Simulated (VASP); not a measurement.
Here is a VASP 6.6.1 calculation.

INCAR

```
SYSTEM = LaP
PREC = Accurate
ENCUT = 520
EDIFF = 1E-8
ISMEAR = -1
SIGMA = 0.03
LREAL = .FALSE.
LASPH = .TRUE.
NELM = 100
ALGO = Normal
ISIF = 2
LWAVE = .FALSE.
LCHARG = .FALSE.
LEFG = .TRUE.
NBANDS = 15
```

File KPOINTS:

```
Automatic mesh
0
G
  10 10 10
  0 0 0
```

POSCAR

```
LaP
1.0
    0.0000000000      2.9823750000      3.0125000000
    2.9823750000      0.0000000000      3.0125000000
    2.9823750000      2.9823750000      0.0000000000
La P
1 1
Direct
    0.0000000000      0.0000000000      0.0000000000
    0.5000000000      0.5000000000      0.5000000000
```

Potentials or basis: VASP PAW LDA potentials, release 64 (La, P).

Run with:

```bash
$ cat potpaw_LDA.64/La/POTCAR potpaw_LDA.64/P/POTCAR > POTCAR
$ mpirun -np 1 vasp_std > vasp.out
```

(1) What does it give for the band gap on the k mesh?

(2) Estimate the pressure.

## Answers

(1) zero (bands 8 and 9 overlap by 0.19 eV).

(2) -1.8 GPa.

Caveat: the cell differs from its parent crystal (equal xx and yy strain of -1 %); semilocal functionals underestimate gaps, and a narrow one can read as zero; without QUAD_EFG the Cq values of the log hold for a quadrupole moment of 1 mb, not for the nuclei; spin-orbit coupling is left out, which moves the levels of the heavy elements.

The VASP run behind this (2 atoms in its input) took 53 s of wall time on one MPI rank of Intel Xeon 8481C. The host was shared, so the time is rough.
